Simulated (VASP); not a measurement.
Wanted: the native input for a VASP 6.6.1 run.

```yaml
Task: single point
Functional: PBE
Potentials_or_basis: VASP PAW PBE potentials, release 64 (Pd, O, Se)
Cutoff: 520 eV
k_mesh: 12 × 12 × 1
Occupations: fermi-dirac, width 0.02 eV
Spin: no spin polarisation
Dipole_correction: yes
Further_INCAR_settings: ALGO = Normal; EDIFF = 1e-07; NBANDS = 18
```

The structure of PdSeO lies in POSCAR:

```
PdSeO
1.0
    3.3791011829      0.0000000000      0.0000000000
   -1.6895505914      2.9263874663      0.0000000000
    0.0000000000      0.0000000000     29.3526821848
Pd O Se
1 1 1
Direct
    0.0000000000      0.0000000000      0.3116441162
    0.3333333333      0.6666666667      0.3434221421
    0.6666666667      0.3333333333      0.2647815372
```

The input as run:

INCAR

```
SYSTEM = PdSeO
ALGO = Normal
DIPOL = 0.5 0.5 0.307
EDIFF = 1E-7
ENCUT = 520
GGA = PE
IDIPOL = 3
ISIF = 2
ISMEAR = -1
LASPH = .True.
LCHARG = .True.
LDIPOL = .True.
LELF = .True.
LREAL = .False.
LVACPOTAV = .True.
LVHAR = .True.
LWAVE = .False.
NBANDS = 18
NELM = 60
PREC = Accurate
SIGMA = 0.02
```

KPOINTS

```
k-points
0
Gamma
  12 12 1
  0 0 0
```

Potentials or basis: VASP PAW PBE potentials, release 64 (Pd, O, Se).

The run is started by

```bash
$ cat potpaw_PBE.64/Pd/POTCAR potpaw_PBE.64/O/POTCAR potpaw_PBE.64/Se/POTCAR > POTCAR
$ mpirun -np 1 vasp_std > vasp.out
```

It gave:

```
Largest force          : 0.303 eV/Å
Band gap on the k mesh : 0.39 eV (least direct gap 1.01 eV)
```

Run time: 100 s on 1 thread of AMD EPYC 9R45 96-Core Processor (Zen 5), with other jobs on the host, peak memory 0.45 GiB.
